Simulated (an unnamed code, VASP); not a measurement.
B15As16H: VASP beside the unnamed code

File INCAR:

```
ALGO     = Normal         # electronic algorithm
EDIFF    = 1E-6           # SCF threshold, eV
ENCUT    = 420            # plane-wave cutoff, eV
GGA      = PE             # functional
GGA_COMPAT= F            
ISIF     = 2              # what is computed and relaxed
ISMEAR   = -1             # smearing method
LASPH    = T              # aspherical terms in the spheres
LCHARG   = F              # write CHGCAR
LREAL    = Auto         
LWAVE    = F              # write WAVECAR
NBANDS   = 85             # bands
NELM     = 120            # most SCF steps
PREC     = Accurate       # precision mode
SIGMA    = 0.01           # smearing width, eV
```

The input KPOINTS:

```
k-points
0
Gamma
  1 1 1
```

Contents of POSCAR:

```
B15As16H
1.0
   -4.8093417967      4.8093417967     -4.8093417967
    4.8093417967      4.8093417967      4.8093417967
    4.8093417967     -4.8093417967     -4.8093417967
B As H
15 16 1
Direct
    0.0024128651      0.0015389975      0.7508550075
   -0.0048382377      0.2490444853      0.4983304957
    0.0011593558      0.5018553695      0.2517662174
    0.0042318963      0.7526416167      0.0022516800
    0.2489570137     -0.0044718439      0.4981518782
    0.2480598042      0.2486246099      0.2438115608
    0.2546237842      0.5033584867      0.0047762236
    0.2513663878      0.7510040078      0.7521281965
    0.5016030632      0.0027044705      0.2507436736
    0.5027221952      0.2518679953     -0.0008133031
    0.5028379566      0.7562900494      0.5044490797
    0.7524058052      0.0044318675      0.0015524069
    0.7564044554      0.2547124275      0.7524545514
    0.7496610965      0.5028866210      0.5013383088
    0.7527083595      0.7533517792      0.2538532391
    0.0001439119      0.0007466334     -0.0022441234
    0.0053071867      0.2518373972      0.7522839004
    0.0021336410      0.5026552951      0.5025989119
    0.0010985671      0.7493011604      0.2502271112
    0.2527138892      0.0024715886      0.7515056458
    0.2280549143      0.2283784284      0.4772233163
    0.2518929032      0.5033001768      0.2547450192
    0.2538325560      0.7529166609      0.0024978187
    0.5030303469      0.0054553193      0.5013098483
    0.5020680034      0.2531992027      0.2516930763
    0.5056440764      0.5066537706      0.0102789538
    0.5055259731      0.7594671501      0.7548569379
    0.7489094457      0.0011223148      0.2502406362
    0.7532463901      0.2540419760      0.0018506072
    0.7599920242      0.5047082570      0.7563153606
    0.7522410107      0.7534137137      0.5036570311
    0.4083936734      0.4085645923      0.6551926209
```

Input for the unnamed code:

```yaml
crystal:
  checkpoint: "../q0.relax.run"
  host: checkpoint
basis:
  ecutwfc: 420
  xc_grid: 2
hamiltonian:
  xc: pbe
  pseudopotentials: { kind: paw, paw: { folder: soft_1 } }
kpoints:
  mp_grid: { grid: [1, 1, 1] }
scf:
  occupations: { method: fermi_dirac, width: 0.01 }
  max_iter: 60
output:
  forces: true
  eigenvalues: true
  charged_corrections:
    epsilon: 9.86
    static_epsilon: 9.94
    defect_position: [0.5, 0.5, 0.75]
checkpoint:
  read: "../q0.relax.run"
  write: "../q0.s2.run"
  compress: false
  write_wavefunctions: false
  write_every: 100000
```

Alike in both runs: task single point; functional PBE; k mesh 1 × 1 × 1; occupations fermi-dirac, width 0.01 eV; no spin polarisation.

|  | VASP | unnamed code |
| --- | --- | --- |
| version | VASP 6.6.1 | unnamed code |
| potentials or method | VASP PAW PBE potentials, release 64 (B, As, H) | plane-wave PAW DFT |
| plane-wave cutoff (eV) | 420 | 420 |
| valence electrons in the cell | 126 | 286 |

```tsv
	VASP	unnamed code	unnamed code less VASP
rms of the force components (eV/Å)	0.133	0.132	-0.0007
```

Atom by atom the forces differ by 0.013 eV/Å (rms over components). VASP's potentials hold 126 valence electrons a cell and the unnamed code's 286, so a difference there can come from the potentials and not from the codes.

Time and hardware:

- unnamed code: 1.7 s of wall time on 8 threads of an Arm Neoverse V2, started by `dft run input.yaml --threads 8 --pin off --max-ram 18841MiB --backend cpu --events-out ev --progress --plain --runs-dir out`.

Each run was timed once on a shared host, so it is rough. A time includes anything else that the run computed. The unnamed code was a development build.
